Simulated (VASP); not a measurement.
Wanted: the native input for a VASP 6.6.1 run.

```
Task                   : single point
Functional             : PBE
Potentials or basis    : VASP PAW PBE potentials, release 64 (In_d, Sb)
Cutoff                 : 400 eV
k mesh                 : 2 × 2 × 2
Occupations            : fermi-dirac, width 0.146 eV
Spin                   : no spin polarisation
Dipole correction      : no
Further INCAR settings : ALGO = Normal; EDIFF = 1e-06; NBANDS = 86
```

The structure of InSb lies in POSCAR:

```
InSb
1.0
    0.0000000000      6.5590260273      6.5590260273
    6.5590260273      0.0000000000      6.5590260273
    6.5590260273      6.5590260273      0.0000000000
In Sb
8 8
Direct
   -0.0064638408     -0.0009268907      0.0078385876
   -0.0057192943      0.0012163391      0.4973730835
    0.0076203387      0.4983165163     -0.0040660000
    0.0190379638      0.4849210061      0.5104078694
    0.5150930162      0.0148188923     -0.0166226662
    0.4926928154     -0.0063437772      0.5063027630
    0.4896831460      0.5096780354      0.0073336346
    0.5138973357      0.4861967290      0.5023239710
    0.1164895515      0.1159942035      0.1215570721
    0.1246518914      0.1203029225      0.6240819876
    0.1235506608      0.6307703282      0.1269775416
    0.1328606559      0.6346514685      0.6182484233
    0.6159849013      0.1269333277      0.1215852776
    0.6222779850      0.1253946084      0.6286353313
    0.6288856734      0.6313107286      0.1153170451
    0.6109304923      0.6260745091      0.6333268053
```

One way to write it, as run:

INCAR

```
SYSTEM = InSb
ALGO     = Normal         ! electronic algorithm
EDIFF    = 1E-6           ! SCF threshold, eV
ENCUT    = 400            ! plane-wave cutoff, eV
GGA      = PE             ! functional
GGA_COMPAT= .FALSE.      
ISIF     = 2              ! what is computed and relaxed
ISMEAR   = -1             ! smearing method
LASPH    = .TRUE.         ! aspherical terms in the spheres
LCHARG   = .FALSE.        ! write CHGCAR
LREAL    = .FALSE.        ! projectors in reciprocal space
LWAVE    = .FALSE.        ! write WAVECAR
NBANDS   = 86             ! bands
NELM     = 120            ! most SCF steps
PREC     = Accurate       ! precision mode
SIGMA    = 0.146          ! smearing width, eV
```

KPOINTS

```
k-points
0
G
  2 2 2
  0 0 0
```

Potentials or basis: VASP PAW PBE potentials, release 64 (In_d, Sb).

Run with:

```console
$ cat potpaw_PBE.64/In_d/POTCAR potpaw_PBE.64/Sb/POTCAR > POTCAR
$ mpirun -np 1 vasp_std > vasp.out
```

Results of the run:

```
Pressure               : 2.3 GPa
Largest force          : 1.680 eV/Å
Band gap on the k mesh : 0.11 eV
```

Caveat: the atoms stand as in a frame of molecular dynamics; semilocal functionals underestimate gaps, and a narrow one can read as zero; spin-orbit coupling is left out, which moves the levels of the heavy elements; forces of over 1 eV/Å act on the atoms, so gaps and moduli don't describe the material at rest.

Wall time 10 min on 1 thread of Oxide Virtual Turin-like Processor (shared host), peak memory 0.63 GiB.
